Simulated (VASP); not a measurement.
The system is CuO.

```xyz
2
Lattice="2.5526 0.0000 0.0000 0.0000 2.5526 0.0000 0.0000 0.0000 2.5526" Properties=species:S:1:pos:R:3 pbc="T T T"
Cu    0.0000    0.0000    0.0000
O     1.2763    1.2763    1.2763
```

Base run:

```yaml
Program: VASP 6.6.1
Functional: LDA
Potentials_or_basis: VASP PAW LDA potentials, release 64 (Cu_sv_GW, O)
Cutoff: 820 eV
k_mesh: 7 × 7 × 7
Occupations: gaussian, width 0.05 eV
Spin: collinear spin, ferromagnetic start
Starting_moments: "[0.24, 0.6] μB"
Fixed_moment: 0.75 μB
Hubbard_terms: Cu d U = 8.0 eV
```

Its results: pressure -1.6 GPa; net moment 0.75 μB per cell; site moments Cu +0.30; O +0.43 μB.

Question: The run is repeated on the same cell with these changes: fixed moment from 0.75 μB to none; moments at the start from [0.24, 0.6] to [0.31, 0.81]. What comes out?

Answer: Pressure -1.3 GPa; net moment 1.00 μB per cell; site moments Cu +0.38; O +0.58 μB.

Caveats: a cell with one magnetic atom can't hold antiferromagnetic order, which such compounds often take; the total moment is fixed, so each spin has its own Fermi level and the state may be an excited one (at least some runs).

Of two timed runs behind this (LDA+U single point; inputs of 2 atoms), the shorter needed 15 s of wall time and the longer 29 s, on one MPI rank of AMD EPYC 9R45 (Zen 5) or Intel Xeon Platinum 8375C (Ice Lake). Launch command: `mpirun -np 1 vasp_std > vasp.out`. The hosts were shared, so the times are rough.
